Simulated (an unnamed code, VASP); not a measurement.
## One calculation of Tl, two programs

```
Tl
1.0
     3.50864    0.00000    0.00000
    -1.75432    3.03857    0.00000
     0.00000    0.00000   11.26560
Tl
4
Direct
  0.67044 0.33594 0.75374
  0.00247 0.01175 0.49824
  0.33059 0.66143 0.24770
  0.00829 0.00213 0.00068
```

Change from the starting cell: atoms moved at random, drawn with an rms of 0.05 Å.

Alike in both runs: task single point; functional PBEsol; k mesh 9 × 9 × 3; occupations fermi-dirac, width 0.05 eV; no spin polarisation.

|  | VASP | unnamed code |
| --- | --- | --- |
| version | VASP 6.6.1 | unnamed code |
| potentials or method | VASP PAW PBE potentials, release 64 (Tl_d), cutoff 520 eV | all-electron LAPW, scalar-relativistic |

VASP gave:

| Item | Value |
| --- | --- |
| gap on the k mesh at the Fermi level (eV) | none |
| pressure (GPa) | -1.8 |
| traceless stress, the component that is largest in VASP (GPa) | 0.06 |
| rms of the force components (eV/Å) | 0.031 |

**Question.** What did the unnamed code give for the same quantities?

**Answer.** gap on the k mesh at the Fermi level (eV): none; pressure (GPa): -1.7; traceless stress, the component that is largest in VASP (GPa): 0.06; rms of the force components (eV/Å): 0.031.

VASP's potentials were made for PBE, not for PBEsol. Atom by atom the forces differ by 0.000 eV/Å (rms over components). A gap of «none» marks a metal or a gap that the smearing closes. The unnamed code ran all-electron here, and VASP with PAW potentials.

Neither program's run includes spin-orbit coupling.

How long it took:

|  | VASP | unnamed code |
| --- | --- | --- |
| wall time | not given | 190 s |
| run on | 1 core | 2 threads |
| processor | Intel Xeon Platinum 8488C (Sapphire Rapids) | Arm Neoverse V1 |
| launch command | `mpirun -np 1 vasp_std > vasp.out` | `dft run input.yaml --threads 2 --pin off --max-ram 8192MiB --backend cpu --events-out ev --progress --plain --runs-dir out` |

Each run was timed once on a shared host, so it is rough. A time includes anything else that the run computed. The unnamed code was a development build. These times show the scale of the cost.
